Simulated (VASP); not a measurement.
Wanted: the native input for a VASP 6.6.1 run.

| Property | Result |
| --- | --- |
| Task | single point |
| Functional | LDA |
| Potentials or basis | VASP PAW LDA potentials, release 64 (Sb, Bi_d) |
| Cutoff | 500 eV |
| k mesh | 9 × 9 × 9 |
| Occupations | gaussian, width 0.03 eV |
| Spin | no spin polarisation |
| Dipole correction | no |
| Further INCAR settings | ALGO = Normal; EDIFF = 1e-06; NBANDS = 17 |

The structure of BiSb lies in POSCAR:

```
BiSb
1.0
    2.1441045393      1.2378993330      3.9482970390
   -2.1441045393      1.2378993330      3.9482970390
    0.0000000000     -2.4757986659      3.9482970390
Sb Bi
1 1
Direct
    0.7561232414      0.7561232414      0.7561232414
    0.2364726165      0.2364726165      0.2364726165
```

This cell differs from its parent crystal: atoms shifted along a free coordinate, c/a of the conventional cell at fixed volume 2.7622.

These files were run (other wordings do the same):

INCAR

```
SYSTEM = BiSb
  PREC = Accurate
  ENCUT = 500
  EDIFF = 1E-6
  ISMEAR = 0
  SIGMA = 0.03
  LREAL = .FALSE.
  LASPH = .TRUE.
  NELM = 120
  ALGO = Normal
  ISIF = 2
  LWAVE = .FALSE.
  LCHARG = .FALSE.
  NBANDS = 17
  GGA_COMPAT = .FALSE.
```

KPOINTS

```
regular mesh
0
G
  9 9 9
  0 0 0
```

Potentials or basis: VASP PAW LDA potentials, release 64 (Sb, Bi_d).

Launch:

```console
$ cat potpaw_LDA.64/Sb/POTCAR potpaw_LDA.64/Bi_d/POTCAR > POTCAR
$ mpirun -np 1 vasp_std > vasp.out
```

Results of the run:

```
Pressure               : -0.7 GPa
Largest force          : 0.322 eV/Å
Band gap on the k mesh : zero (bands 10 and 11 overlap by 0.28 eV)
```

Caveat: spin-orbit coupling is left out, which moves the levels of the heavy elements.

Wall time 41 s on 1 thread of Intel Xeon 8481C, on a shared host, peak memory 0.23 GiB.
